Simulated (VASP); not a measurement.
Runs of VASP 6.6.1 on Au. The structure is that of space group Cmcm (No. 63), or close to it. The cells are those of the table. 

| cell | gap on the mesh (eV) | pressure (GPa) | largest force (eV/Å) |
| --- | --- | --- | --- |
| a = 4.976, b = 4.976, c = 2.983 Å, angles 90.0, 90.0, 145.9°, 2 atoms | none | -7.2 | 0.04 |
| a = 4.913, b = 4.913, c = 2.946 Å, angles 90.0, 90.0, 145.9°, 2 atoms | none | -4.2 | 0.02 |
| a = 4.784, b = 4.784, c = 2.868 Å, angles 90.0, 90.0, 145.9°, 2 atoms | none | (a) | 0.03 |
| a = 4.850, b = 4.850, c = 2.908 Å, angles 90.0, 90.0, 145.9°, 2 atoms | none | (b) | - |
| a = 4.717, b = 4.717, c = 2.828 Å, angles 90.0, 90.0, 145.9°, 2 atoms | none | 12.0 | 0.07 |
| a = 4.647, b = 4.647, c = 2.786 Å, angles 90.0, 90.0, 145.9°, 2 atoms | none | 21.2 | 0.11 |

Alike in all rows: task single point; level revPBE; potentials or basis VASP PAW PBE potentials, release 64 (Au); no spin polarisation; k mesh 13 × 13 × 12; cutoff (eV) 500; smearing fermi-dirac 0.1 eV.

Fill in the values left out.

(a) 5.0; (b) -0.3.

Caveats: the PAW data sets were made with another functional, which shifts forces and pressure a little; spin-orbit coupling is left out, which moves the levels of the heavy elements; the cell stands under pressure (at least some runs); the cell stands under tension (at least some runs).

A k mesh can miss the band edges, and the runs leave out spin-orbit coupling on Au.

A gap of «none» marks levels without a gap at the run's occupations.

Time and hardware: 6 timed runs behind this (revPBE single point; inputs of 2 atoms) took 4.9 to 7.9 min of wall time each (median 5.5 min), on one MPI rank of virtual AMD Turin. Launch command: `mpirun -np 1 vasp_std > vasp.out`. The hosts were shared, so the times are rough.
